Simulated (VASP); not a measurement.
Wanted: the native input for a VASP 6.6.1 run.

```
Task                   : single point
Functional             : PBE
Dispersion             : D3(BJ)
Potentials or basis    : VASP PAW PBE potentials, release 64 (Sb)
Cutoff                 : 400 eV
k mesh                 : 6 × 6 × 1
Occupations            : gaussian, width 0.04 eV
Spin                   : no spin polarisation
Dipole correction      : yes
Further INCAR settings : ALGO = Normal; EDIFF = 1e-06; NBANDS = 24; NELMDL = -8
```

The structure of Sb lies in POSCAR:

```
Sb
1.0
    7.0943203333      0.0000000000      0.0000000000
   -3.5471601666      6.1438616312      0.0000000000
    0.0000000000      0.0000000000     21.2500000000
Sb
6
Direct
    0.6666670000      0.6666670000      0.5709950142
    0.3338407088      0.9940804682      0.5714785587
    1.0049056036      0.3372990341      0.5713224716
    0.3360258676      0.3307062464      0.6478901046
    0.9980970306      0.6653278876      0.6490436871
    0.6712783127      1.0020220430      0.6482528867
```

One way to write it, as run:

INCAR

```
ALGO = Normal
DIPOL = 0.5 0.5 0.610
EDIFF = 1E-6
ENCUT = 400
GGA = PE
GGA_COMPAT = F
IDIPOL = 3
ISIF = 2
ISMEAR = 0
IVDW = 12
LASPH = T
LCHARG = F
LDIPOL = T
LREAL = F
LWAVE = F
NBANDS = 24
NELM = 120
NELMDL = -8
PREC = Accurate
SIGMA = 0.04
```

KPOINTS

```
k-points
0
Gamma
  6 6 1
```

Potentials or basis: VASP PAW PBE potentials, release 64 (Sb).

The run is started by

```sh
$ cat potpaw_PBE.64/Sb/POTCAR > POTCAR
$ mpirun -np 1 vasp_std > vasp.out
```

Results of the run:

The largest force is 0.130 eV/Å and the band gap on the k mesh is 1.24 eV. The dispersion energy per atom is -0.234 eV.

Caveat: spin-orbit coupling is left out, which moves the levels of the heavy elements.

Run time: 22 min on 1 thread of Oxide Virtual Turin-like Processor, with other jobs on the host, peak memory 0.7 GiB.
